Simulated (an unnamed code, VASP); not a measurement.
# Two plane-wave programs on SiGe

```
Si Ge
1.0
     3.90445    0.00000    0.00000
    -1.95223    3.38135    0.00000
     0.00000    0.00000    6.45078
Si Ge
2 2
Direct
  0.66667 0.33333 0.89088
  0.33333 0.66667 0.39088
  0.66667 0.33333 0.49410
  0.33333 0.66667 0.99410
```

Change from the starting cell: mode 10 (412.1 1/cm) frozen in, largest displacement +0.105 Å.

Alike in both runs: task single point; functional r2SCAN; k mesh 12 × 12 × 4; occupations gaussian, width 0.05 eV; no spin polarisation.

|  | VASP | unnamed code |
| --- | --- | --- |
| version | VASP 6.6.1 | unnamed code |
| potentials or method | VASP PAW PBE potentials, release 64 (Si, Ge_d) | scalar-relativistic, plane waves, PAW |
| plane-wave cutoff (eV) | 550 | 500 |
| valence electrons in the cell | 36 | 36 |

|  | VASP | unnamed code | unnamed code less VASP |
| --- | --- | --- | --- |
| gap on the k mesh at the Fermi level (eV) | none | none | - |
| pressure (GPa) | 0.7 | 0.8 | +0.02 |
| traceless stress, the component that is largest in VASP (GPa) | -4.43 | -4.42 | +0.016 |
| rms of the force components (eV/Å) | 0.860 | 0.858 | -0.0021 |

VASP's potentials were made for PBE, not for r2SCAN. Atom by atom the forces differ by 0.002 eV/Å (rms over components). A gap of «none» marks a metal or a gap that the smearing closes. With one functional, cell and mesh, what is left measures potentials, basis and numerics.

Cost of the runs:

- unnamed code: 8 s of wall time on 2 threads of an AMD EPYC 7R32 (Zen 2), started by `dft run input.yaml --threads 2 --pin off --max-ram 5120MiB --backend cpu --events-out ev --progress --plain --runs-dir out`.

Each time is that of a single run on a shared host, so it is rough. A run may also have computed things that aren't shown. The unnamed code was a development build.
